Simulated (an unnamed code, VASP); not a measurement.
Gd in VASP and in the unnamed code

Contents of INCAR:

```
SYSTEM = Gd
PREC = Accurate
ENCUT = 520
EDIFF = 1E-6
ISMEAR = -1
SIGMA = 0.05
LREAL = .False.
LASPH = .True.
NELM = 150
ALGO = Normal
ISIF = 2
LWAVE = .False.
LCHARG = .True.
ISPIN = 2
MAGMOM = 7
LORBIT = 11
LMAXMIX = 6
GGA = PS
LELF = .True.
LVHAR = .True.
NBANDS = 19
```

Contents of KPOINTS:

```
regular mesh
0
Gamma
  9 9 9
  0 0 0
```

File POSCAR:

```
Gd
1.0
   -1.9836618701      1.9836618701      1.9836618701
    1.9836618701     -1.9836618701      1.9836618701
    1.9836618701      1.9836618701     -1.9836618701
Gd
1
Direct
    0.0000000000      0.0000000000      0.0000000000
```

input.yaml

```yaml
crystal:
  lattice:
    - [-1.9836618701, 1.9836618701, 1.9836618701]
    - [1.9836618701, -1.9836618701, 1.9836618701]
    - [1.9836618701, 1.9836618701, -1.9836618701]
  atoms:
    - { symbol: Gd, position: [0.0, 0.0, 0.0], spin: 7.0 }
kpoints:
  mp_grid: { grid: [9, 9, 9] }
scf:
  occupations: { method: fermi_dirac, width: 0.05 }
hamiltonian:
  xc: pbesol
  pseudopotentials: { kind: all_electron, lapw: { basis_error: 0.0005 } }
magnetization:
  spin_polarized: true
output:
  forces: true
  stress: true
  eigenvalues: true
```

Change from the starting cell: volume scaled by 0.94.

Alike in both runs: task single point; functional PBEsol; k mesh 9 × 9 × 9; occupations fermi-dirac, width 0.05 eV; collinear spin.

|  | VASP | unnamed code |
| --- | --- | --- |
| version | VASP 6.6.1 | unnamed code |
| potentials or method | VASP PAW PBE potentials, release 64 (Gd), cutoff 520 eV | all-electron LAPW, scalar-relativistic |

The unnamed code gave:

- gap on the k mesh at the Fermi level (eV): none
- pressure (GPa): -0.4
- net moment per atom (μB): 7.58
- size of the moment on the site where the two differ most (μB): 7.42

**Question.** Estimate VASP's values.

**Answer.** gap on the k mesh at the Fermi level (eV): none; pressure (GPa): -0.4; net moment per atom (μB): 7.58; size of the moment on the site where the two differ most (μB): 7.00.

VASP's potentials were made for PBE, not for PBEsol. Site moments also hang on the region over which each program counts them. A gap of «none» marks a metal or a gap that the smearing closes. The unnamed code ran all-electron here, and VASP with PAW potentials.

Spin-orbit coupling is off throughout. Noted on the unnamed code's run: the open f shell may have settled in a state that isn't the lowest.

Time and hardware:

|  | VASP | unnamed code |
| --- | --- | --- |
| wall time | not given | 9.2 s |
| run on | 1 core | 2 threads |
| processor | Intel Xeon Platinum 8488C (Sapphire Rapids) | Arm Neoverse V1 |
| launch command | `mpirun -np 1 vasp_std > vasp.out` | `dft run input.yaml --threads 2 --pin off --max-ram 6144MiB --backend cpu --events-out ev --progress --plain --runs-dir out` |

Each run was timed once on a host shared with other jobs, which can slow it. A time includes anything else that the run computed. The unnamed code was a development build.
